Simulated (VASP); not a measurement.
# As (R-3m) in VASP: further runs

The runs below take As through vibrations by perturbation theory, elastic constants, single point, with PBEsol.

Everything below comes from runs of VASP 6.6.1. Logs are shortened: lines on timing, memory, paths and dates and some standing lists are left out, and cuts for length are marked.

### 1 The cell of the first run

Symmetry: R-3m, No. 166, trigonal system. The conventional cell has a = 3.762 Å, b = 3.762 Å, c = 10.542 Å, α = 90.00°, β = 90.00°, γ = 120.00°. As (site symmetry 3m) has 6 As at 2.51 to 3.14 Å within 3.3 Å.

### 2 Vibrations by perturbation theory, PBEsol

File INCAR:

```
PREC = Accurate ; ENCUT = 520
EDIFF = 1E-8 ; ISMEAR = -1
SIGMA = 0.05 ; LREAL = False
LASPH = True ; NELM = 60
ALGO = Normal ; ISIF = 2
LWAVE = False ; LCHARG = False
GGA = PS ; NBANDS = 12
IBRION = 8 ; NSW = 1
```

File KPOINTS:

```
Automatic mesh
0
Gamma
  9 9 9
```

File POSCAR:

```
As
1.0
    1.8807968987      1.0858785957      3.5140619945
   -1.8807968987      1.0858785957      3.5140619945
    0.0000000000     -2.1717571915      3.5140619945
As
2
Direct
    0.2260000000      0.2260000000      0.2260000000
    0.7740000000      0.7740000000      0.7740000000
```

Potentials or basis: VASP PAW PBE potentials, release 64 (As).

Run with:

```bash
cat potpaw_PBE.64/As/POTCAR > POTCAR
mpirun -np 1 vasp_std > vasp.out
```

OUTCAR:

```text
PREC = Accurate
   ENCUT = 520
   EDIFF = 1E-8
   ISMEAR = -1
   LREAL = False
   LASPH = True
   NELM = 60
   ISIF = 2
   GGA = PS
   IBRION = 8
   NSW = 1

 ion  position               nearest neighbor table
   1  0.226  0.226  0.226-   2 2.51   2 2.51   2 2.51
   2  0.774  0.774  0.774-   1 2.51   1 2.51   1 2.51

  LATTYP: Found a trigonal (rhomboedric) cell.
 ALAT       =     4.1310000000
 COS(alpha) =     0.5854247172

  Lattice vectors:

 A1 = (   1.8807968987,   1.0858785957,   3.5140619945)
 A2 = (  -1.8807968987,   1.0858785957,   3.5140619945)
 A3 = (   0.0000000000,  -2.1717571915,   3.5140619945)

Analysis of symmetry for initial positions (statically):
=====================================================================
 Subroutine PRICEL returns:
 Original cell was already a primitive cell.

 Routine SETGRP: Setting up the symmetry group for a
 trigonal (rhombohedral) supercell.

 Subroutine GETGRP returns: Found 12 space group operations
 (whereof 12 operations were pure point group operations)
 out of a pool of 12 trial point group operations.

The static configuration has the point symmetry D_3d.

Analysis of symmetry for dynamics (positions and initial velocities):
=====================================================================
 Subroutine PRICEL returns:
 Original cell was already a primitive cell.

 Routine SETGRP: Setting up the symmetry group for a
 trigonal (rhombohedral) supercell.

 Subroutine GETGRP returns: Found 12 space group operations
 (whereof 12 operations were pure point group operations)
 out of a pool of 12 trial point group operations.

The dynamic configuration has the point symmetry D_3d.

 Subroutine INISYM returns: Found 12 space group operations
 (whereof 12 operations are pure point group operations),
 and found     1 'primitive' translations

----------------------------------------------------------------------------------------

                                     Primitive cell

  volume of cell :      43.0610

  direct lattice vectors                    reciprocal lattice vectors
     1.880796899  1.085878596  3.514061995     0.265844760  0.153485544  0.094856987
    -1.880796899  1.085878596  3.514061995    -0.265844760  0.153485544  0.094856987
     0.000000000 -2.171757191  3.514061995     0.000000000 -0.306971087  0.094856987

  length of vectors
     4.131000000  4.131000000  4.131000000     0.321292852  0.321292852  0.321292852

  position of ions in fractional coordinates (direct lattice)
     0.226000000  0.226000000  0.226000000
     0.774000000  0.774000000  0.774000000

  ion indices of the primitive-cell ions
   primitive index   ion index
                 1           1
                 2           2

----------------------------------------------------------------------------------------

 KPOINTS: Automatic mesh

Automatic generation of k-mesh.
 Grid dimensions read from file:
 generate k-points for:    9    9    9

 Generating k-lattice:

  Cartesian coordinates                     Fractional coordinates (reciprocal lattice)
     0.029538307  0.017053949  0.010539665     0.111111111  0.000000000 -0.000000000
    -0.029538307  0.017053949  0.010539665     0.000000000  0.111111111 -0.000000000
     0.000000000 -0.034107899  0.010539665    -0.000000000 -0.000000000  0.111111111

  Length of vectors
     0.035699206  0.035699206  0.035699206

  Shift w.r.t. Gamma in fractional coordinates (k-lattice)
     0.000000000  0.000000000  0.000000000

 Subroutine IBZKPT returns following result:
 ===========================================

 Found     85 irreducible k-points:

 Following reciprocal coordinates:
            Coordinates               Weight
  0.000000  0.000000  0.000000      1.000000
  0.111111 -0.000000 -0.000000      6.000000
  0.222222 -0.000000 -0.000000      6.000000
  0.333333 -0.000000 -0.000000      6.000000
  0.444444 -0.000000 -0.000000      6.000000
  0.111111  0.111111 -0.000000      6.000000
[... 16 lines left out ...]
 -0.333333  0.333333  0.000000      6.000000
  0.444444  0.444444 -0.000000      6.000000
 [... further k-points ...]
   k-points           NKPTS =     85   k-points in BZ     NKDIM =     85   number of bands    NBANDS=     12
   number of dos      NEDOS =    301   number of ions     NIONS =      2
[... 20 lines left out ...]
   IBRION =      8    ionic relax: 0-MD 1-quasi-New 2-CG
   NFREE  =      0    steps in history (QN), initial steepest desc. (CG)
   ISIF   =      2    stress and relaxation
   ISYM   =      2    0-nonsym 1-usesym 2-fastsym
   POTIM  = 0.5000    time-step for ionic-motion
   TEBEG  =    0.0;   TEEND  =   0.0 temperature during run
   PSTRESS=    0.0 pullay stress
   NELECT =      10.0000    total number of electrons
   NUPDOWN=      -1.0000    fix difference up-down
   EMIN   =  10.00;   EMAX   =-10.00  energy-range for DOS
   EFERMI =   0.00;   METHOD = LEGACY
   ISMEAR =    -1;   SIGMA  =   0.05  broadening in eV -4-tet -1-fermi 0-gaus
   EFERMI_NEDOS =   21; number of points for ismear=-14 and -15
   IALGO  =     38    algorithm
   IMIX   =      4    mixing-type and parameters
     AMIX     =   0.40;   BMIX     =  1.00
     AMIX_MAG =   1.60;   BMIX_MAG =  1.00
  volume/ion in A,a.u.               =      21.53       145.29
  Fermi-wavevector in a.u.,A,eV,Ry     =   1.006268  1.901570 13.776916  1.012575
  Thomas-Fermi vector in A             =   2.138999
   LORBIT       =      0    0 simple, 1 ext, 2 COOP (PROOUT), +10 PAW based schemes
   GGA     = PS    functional components
   LHFCALC =     F    Hartree Fock is set to
   AEXX    =    0.0000 exact exchange contribution
   IVDW    =     0    specifies the selected vdW correction
   LEPSILON=     F    determine dielectric tensor
   LRPA    =     F    only Hartree local field effects (RPA)
 non-spin polarized calculation
  energy-cutoff  :      520.00
  volume of cell :       43.06
 maximum number of plane-waves:      1171
   NGX = 15   NGY = 15   NGZ = 15

--------------------------------------- Ionic step        1  -------------------------------------------

 number of electron      10.0000000 magnetization

 Free energy of the ion-electron system (eV)
  ---------------------------------------------------
  ext. energy  EPLUGINS =         0.00000000
  ---------------------------------------------------
  free energy    TOTEN  =       -10.20481692 eV

  energy without entropy =      -10.20328275  energy(sigma->0) =      -10.20404983

 E-fermi :   5.3199     XC(G=0): -10.1057

 val. band max:        5.2710806559   @ k =   0.3333   0.2222   0.2222
 cond. band min:       5.3340881608   @ k =   0.4444   0.3333   0.3333
 fundamental gap:      0.0630075048
 Fermi energy:         5.3198724688

 k-point     1 :       0.0000    0.0000    0.0000
  band No.  band energies     occupation
      1      -9.7469      2.00000
      2      -0.4459      2.00000
      3       2.8518      2.00000
      4       3.3028      2.00000
      5       3.3028      2.00000
      6       6.8928      0.00000
      7       8.2255      0.00000
      8       8.2255      0.00000
      9      12.1655      0.00000
     10      12.1655      0.00000
     11      12.6778      0.00000
     12      14.0723      0.00000
[... 331 lines left out ...]
 k-point    24 :       0.4444    0.4444   -0.0000
  band No.  band energies     occupation
      1      -7.1527      2.00000
      2      -4.2438      2.00000
      3      -0.5249      2.00000
      4       1.2257      2.00000
      5       1.2292      2.00000
      6       6.7209      0.00000
      7      10.7293      0.00000
      8      12.0841      0.00000
      9      12.1802      0.00000
     10      15.7893      0.00000
     11      16.6946      0.00000
     12      18.0541      0.00000

 [... further k-points ...]

------------------------ aborting loop because EDIFF is reached ----------------------------------------

  FORCE on cell =-STRESS in cart. coord.  units (eV):
  Direction    XX          YY          ZZ          XY          YZ          ZX
  --------------------------------------------------------------------------------------
  -------------------------------------------------------------------------------------
  Total        0.2630251      0.2630251      0.0257238     -0.0000000     -0.0000000      0.0000000
  in kB        9.7864213      9.7864213      0.9571099     -0.0000000     -0.0000000      0.0000000
  external PRESSURE =       6.8433175 kB  Pullay stress =       0.0000000 kB

 VOLUME and BASIS-vectors are now :
 -----------------------------------------------------------------------------
  energy-cutoff  :      520.00
  volume of cell :       43.06
      direct lattice vectors                 reciprocal lattice vectors
     1.880796899  1.085878596  3.514061995     0.265844760  0.153485544  0.094856987
    -1.880796899  1.085878596  3.514061995    -0.265844760  0.153485544  0.094856987
     0.000000000 -2.171757191  3.514061995     0.000000000 -0.306971087  0.094856987

 POSITION                                       TOTAL-FORCE (eV/Angst)
 -----------------------------------------------------------------------------------
      0.00000     -0.00000      2.38253         0.000000     -0.000000      0.439962
      0.00000     -0.00000      8.15965         0.000000      0.000000     -0.439962
 -----------------------------------------------------------------------------------
    total drift:                               -0.000000     -0.000000      0.000000

  FREE ENERGIE OF THE ION-ELECTRON SYSTEM (eV)
  ---------------------------------------------------
  free  energy   TOTEN  =       -10.2048169178 eV

  energy  without entropy=      -10.2032827504  energy(sigma->0) =      -10.20404983

[... ionic steps 2 to 3 ...]

--------------------------------------- Ionic step        4  -------------------------------------------

------------------------ aborting loop because EDIFF is reached ----------------------------------------

[... ionic steps 5 to 5 ...]

--------------------------------------- Ionic step        6  -------------------------------------------

 Free energy of the ion-electron system (eV)
  ---------------------------------------------------
  ---------------------------------------------------
  free energy    TOTEN  =        -0.04084858 eV

  energy without entropy =       -0.04084962

------------------------ aborting loop because EDIFF is reached ----------------------------------------

 INTERNAL STRAIN TENSOR  FOR ION    1  DIRECTION 3   (eV/Angst):
 -----------------------------------------------------------------------------
    -5.88491  0.00000  0.00000
    -0.00000 -5.88491  0.00000
     0.00000  0.00000 -9.06605

 INTERNAL STRAIN TENSOR FOR ION    2 for displacements in x,y,z  (eV/Angst):
          X           Y           Z          XY          YZ          ZX
  --------------------------------------------------------------------------------
  x    -0.00000     0.00000    -0.00000    -2.81537    -0.00000     7.15810
  y    -2.81537     2.81537    -0.00000    -0.00000     7.25712     0.00000
  z     5.88491     5.88491     9.06605    -0.00000    -0.00000     0.00000

 SECOND DERIVATIVES (NOT SYMMETRIZED)
 ------------------------------------
               1X          1Y          1Z          2X          2Y          2Z
  1X    -5.559465    0.000000    0.000000    5.559465   -0.000000    0.000000
  1Y     0.000000   -5.559465    0.000000   -0.000000    5.559465   -0.000000
  1Z     0.000000    0.000000   -9.178468    0.000000   -0.000000    9.178468
  2X     5.559465   -0.000000    0.000000   -5.559465    0.000000    0.000000
  2Y    -0.000000    5.559465   -0.000000    0.000000   -5.559465    0.000000
  2Z     0.000000   -0.000000    9.178468    0.000000    0.000000   -9.178468

 Eigenvectors and eigenvalues of the dynamical matrix
 ----------------------------------------------------

   1 f  =    7.738310 THz    48.621239 2PiTHz  258.122254 cm-1    32.003066 meV
             X         Y         Z           dx          dy          dz
      0.000000 -0.000000  2.382534     0.000000   -0.000000    0.707107
      0.000000 -0.000000  8.159652    -0.000000    0.000000   -0.707107
[... 16 lines left out ...]
   5 f  =    0.000000 THz     0.000000 2PiTHz    0.000002 cm-1     0.000000 meV
             X         Y         Z           dx          dy          dz
      0.000000 -0.000000  2.382534    -0.581439    0.356582    0.186488
      0.000000 -0.000000  8.159652    -0.581439    0.356582    0.186488

   6 f/i=    0.000000 THz     0.000001 2PiTHz    0.000003 cm-1     0.000000 meV
             X         Y         Z           dx          dy          dz
      0.000000 -0.000000  2.382534    -0.066804    0.237616   -0.662628
      0.000000 -0.000000  8.159652    -0.066804    0.237616   -0.662628

--------------------------------------------------------------------------------------------------------

 ELASTIC MODULI CONTR FROM IONIC RELAXATION (kBar)
 Direction    XX          YY          ZZ          XY          YZ          ZX
 --------------------------------------------------------------------------------
 XX        -193.4375    -87.3429   -216.2793      0.0000    136.7391     -0.0000
 YY         -87.3429   -193.4375   -216.2793     -0.0000   -136.7391      0.0000
 ZZ        -216.2793   -216.2793   -333.1909     -0.0000      0.0000      0.0000
 XY           0.0000     -0.0000     -0.0000    -53.0473     -0.0000    134.8735
 YZ         136.7391   -136.7391      0.0000     -0.0000   -352.4698      0.0000
 ZX          -0.0000      0.0000      0.0000    134.8735      0.0000   -342.9174
 --------------------------------------------------------------------------------
```

It took 2.7 min on 1 thread of AMD EPYC 9R45 (Zen 5), shared host; peak memory 0.45 GiB.

What came out:

```
Highest phonon frequency at Γ : 258 cm⁻¹
```

Phonon frequencies in cm⁻¹ (negative: imaginary):
| q point | frequencies |
| --- | --- |
| (0.000, 0.000, 0.000) | 0 0 0 201 201 258 |

Caveat: the PAW data sets were made with another functional, which shifts forces and pressure a little.

### 3 Elastic constants, PBEsol

File INCAR:

```
SYSTEM = As
PREC = Accurate
ENCUT = 600
EDIFF = 1E-8
ISMEAR = -1
SIGMA = 0.05
LREAL = .FALSE.
LASPH = .TRUE.
NELM = 80
ALGO = Normal
ISIF = 3
LWAVE = .FALSE.
LCHARG = .FALSE.
GGA = PS
NBANDS = 12
IBRION = 6
NFREE = 2
POTIM = 0.015
NSW = 1
```

File KPOINTS:

```
Automatic mesh
0
G
  7 7 7
  0 0 0
```

POSCAR is that of step 2.

Potentials or basis: VASP PAW PBE potentials, release 64 (As).

Run with:

```bash
cat potpaw_PBE.64/As/POTCAR > POTCAR
mpirun -np 1 vasp_std > vasp.out
```

Run time: 7.1 min. Hardware: 1 thread of AMD EPYC 9R45 (Zen 5), shared host; peak memory 0.32 GiB.

The run converged. Its results:

```
Voigt bulk modulus            : 62 GPa
Highest phonon frequency at Γ : 258 cm⁻¹
```

Phonon frequencies in cm⁻¹ (negative: imaginary):
| q point | frequencies |
| --- | --- |
| (0.000, 0.000, 0.000) | 0 0 0 198 198 258 |

Elastic tensor in Voigt notation (GPa, in the Cartesian axes of the cell as first typed):
```
127  61  37 -18   0   0
 61 127  37  18   0   0
 37  37  32   0   0   0
-18  18   0  34   0   0
  0   0   0   0  34 -18
  0   0   0   0 -18  33
```

Clamped-ion elastic tensor (GPa):
```
147  67  59 -34   0   0
 67 147  59  34   0   0
 59  59  65   0   0   0
-34  34   0  71   0   0
  0   0   0   0  71 -34
  0   0   0   0 -34  40
```

Pressure term: the pressures along x, y and z are 0.96, 0.96 and −0.14 GPa, from OUTCAR's first "in kB" line. That line isn't among those quoted here. By the convention of its IBRION = 6 tables, VASP leaves the pressure out of the nine constants of the upper-left block (C11, C12, …, C33). The slopes of stress against strain, which give the moduli and decide stability, include it. So each of those nine had the mean of the pressures along its two axes added, and the others, such as C44, are unchanged. For a stress that isn't hydrostatic this is approximate, and the constants may still be off by about 1.1 GPa. That makes C11 127 GPa in place of 126, and the Voigt bulk modulus 62 GPa in place of 61.

Caveat: the PAW data sets were made with another functional, which shifts forces and pressure a little.

### 4 Single point, PBEsol

POSCAR is that of step 3.

File INCAR.step1:

```
PREC     = Accurate       # precision mode
ENCUT    = 520            # plane-wave cutoff, eV
EDIFF    = 1E-6           # SCF threshold, eV
ISMEAR   = -1             # smearing method
SIGMA    = 0.05           # smearing width, eV
LREAL    = False          # projectors in reciprocal space
LASPH    = True           # aspherical terms in the spheres
NELM     = 80             # most SCF steps
ALGO     = Normal         # electronic algorithm
ISIF     = 2              # what is computed and relaxed
LWAVE    = False          # write WAVECAR
LCHARG   = True           # write CHGCAR
GGA      = PS             # functional
NBANDS   = 12             # bands
```

File KPOINTS.step1:

```
Automatic mesh
0
Gamma
  8 8 8
```

File INCAR.step2:

```
PREC     = Accurate       # precision mode
ENCUT    = 520            # plane-wave cutoff, eV
EDIFF    = 1E-6           # SCF threshold, eV
ISMEAR   = -5             # smearing method
SIGMA    = 0.05           # smearing width, eV
LREAL    = False          # projectors in reciprocal space
LASPH    = True           # aspherical terms in the spheres
NELM     = 80             # most SCF steps
ALGO     = Normal         # electronic algorithm
ISIF     = 2              # what is computed and relaxed
LWAVE    = False          # write WAVECAR
LCHARG   = False          # write CHGCAR
GGA      = PS             # functional
LORBIT   = 10             # projections on sites
NBANDS   = 12             # bands
NEDOS    = 1001           # points of the DOS
ICHARG   = 11             # starting density
```

File KPOINTS.step2:

```
Automatic mesh
0
Gamma
  12 12 12
```

Run with:

```bash
cat potpaw_PBE.64/As/POTCAR > POTCAR
cp INCAR.step1 INCAR
cp KPOINTS.step1 KPOINTS
mpirun -np 1 vasp_std > vasp.out
cp INCAR.step2 INCAR
cp KPOINTS.step2 KPOINTS
mpirun -np 1 vasp_std > vasp.out
```

Run time: 53 s. Hardware: 1 thread of Intel Xeon Platinum 8259CL at 2.50GHz (Skylake/Cascade Lake), shared host; peak memory 0.22 GiB.

It converged, with:

* Valence electrons inside the program's atomic spheres: As 2.71

Levels at points of the mesh, in eV from the Fermi level:
| k point | band 2 | band 3 | band 4 | band 5 | band 6 | band 7 | band 8 | band 9 |
| --- | --- | --- | --- | --- | --- | --- | --- | --- |
| (0.00, 0.00, 0.00) | -5.73 | -2.43 | -1.98 | -1.98 | 1.62 | 2.95 | 2.95 | 6.89 |
| (0.50, 0.00, 0.00) | -11.06 | -2.82 | -2.75 | -0.32 | -0.31 | 0.40 | 1.46 | 8.91 |
| (0.50, 0.50, 0.00) | -9.70 | -5.93 | -4.15 | -4.10 | 1.40 | 5.54 | 6.94 | 7.35 |
| (0.50, 0.50, 0.50) | -9.91 | -1.73 | -1.73 | -0.63 | 0.83 | 0.83 | 1.93 | 7.95 |

Caveat: the PAW data sets were made with another functional, which shifts forces and pressure a little; tetrahedron occupations give inexact forces and stress in metals.
